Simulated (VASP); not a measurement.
Here is a VASP 6.6.1 calculation.

File INCAR:

```
SYSTEM = Rb2NaPt
PREC     = Accurate       ! precision mode
ENCUT    = 1130           ! plane-wave cutoff, eV
EDIFF    = 1E-7           ! SCF threshold, eV
ISMEAR   = 0              ! smearing method
SIGMA    = 0.1            ! smearing width, eV
LREAL    = .False.        ! projectors in reciprocal space
LASPH    = .True.         ! aspherical terms in the spheres
NELM     = 120            ! most SCF steps
ALGO     = Normal         ! electronic algorithm
ISIF     = 3              ! what is computed and relaxed
LWAVE    = .False.        ! write WAVECAR
LCHARG   = .False.        ! write CHGCAR
GGA      = PE             ! functional
IBRION   = 2              ! ionic algorithm
NSW      = 90             ! ionic steps
EDIFFG   = -0.04          ! ionic threshold
GGA_COMPAT= .False.      
NELMIN   = 4
```

Contents of KPOINTS:

```
regular mesh
0
Gamma
  4 4 4
  0 0 0
```

POSCAR

```
Rb2NaPt
1.0
   -3.0646804700      3.0646804700      3.6378479200
    3.0646804700     -3.0646804700      3.6378479200
    3.0646804700      3.0646804700     -3.6378479200
Rb Na Pt
2 1 1
Direct
    0.5000000000      0.0000000000      0.5000000000
    0.0000000000      0.5000000000      0.5000000000
    0.5000000000      0.5000000000      0.0000000000
    0.0000000000      0.0000000000      0.0000000000
```

Potentials or basis: VASP PAW PBE potentials, release 64 (Rb_sv, Na_sv, Pt_sv_GW).

The run is started by

```bash
$ cat potpaw_PBE.64/Rb_sv/POTCAR potpaw_PBE.64/Na_sv/POTCAR potpaw_PBE.64/Pt_sv_GW/POTCAR > POTCAR
$ mpirun -np 1 vasp_std > vasp.out
```

Q: What does it give for the relaxed cell?

A: a = 5.804 Å, b = 5.804 Å, c = 5.804 Å, α = 108.61°, β = 108.61°, γ = 111.21°.

Q: What does it give for the space group after relaxing (to 0.1 Å)?

A: I4/mmm (No. 139).

Q: Predict the band gap on the k mesh.

A: Zero (an odd number of electrons rules out a gap without spin polarisation).

Q: Predict the relaxed volume.

A: 37.60 Å³/atom.

Final structure:
```xyz
4
Lattice="-3.3866 3.3866 3.2786 3.3866 -3.3866 3.2786 3.3866 3.3866 -3.2786" Properties=species:S:1:pos:R:3 pbc="T T T"
Rb    0.0000    3.3866    0.0000
Rb    3.3866    0.0000    0.0000
Na    0.0000    0.0000    3.2786
Pt    3.3866   -3.3866    3.2786
```

Caveat: spin-orbit coupling is left out, which moves the levels of the heavy elements.

Cost: the PBE cell relaxation behind this (4 atoms in its input) took 27 min of wall time on one MPI rank of Intel Xeon Platinum 8488C (Sapphire Rapids). The host was shared with other jobs, which can slow a run.
